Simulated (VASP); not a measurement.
KBr:

```
K Br
1.0
     0.00000    3.30249    3.30249
     3.30249    0.00000    3.30249
     3.30249    3.30249    0.00000
K Br
1 1
Direct
  0.00000 0.00000 0.00000
  0.50000 0.50000 0.50000
```

Base run:

```yaml
Program: VASP 6.6.1
Functional: PBE0
Potentials_or_basis: VASP PAW PBE potentials, release 64 (K_sv, Br)
Cutoff: 520 eV
k_mesh: 4 × 4 × 4
Occupations: gaussian, width 0.01 eV
Spin: no spin polarisation
```

Its results: band gap on the k mesh 6.32 eV; pressure 0.4 GPa.

The run is repeated on the same cell with these changes: functional from PBE0 to PBE; further incar settings from ALGO = Normal; EDIFF = 1e-06; NBANDS = 15 to ALGO = Normal; EDIFF = 1e-07; NBANDS = 15. What comes out?

Band gap on the k mesh 4.43 eV; pressure 0.7 GPa.

Caveats: the PAW data sets were made with another functional, which shifts forces and pressure a little (at least some runs).

Wall times with 2 atoms in the input: PBE single point, 12 s; PBE0 single point, 7.3 min. They ran on one MPI rank of Intel Xeon Platinum 8488C (Sapphire Rapids). The times give a sense of scale, and aren't a controlled comparison. The hosts were shared with other jobs, which can slow a run.
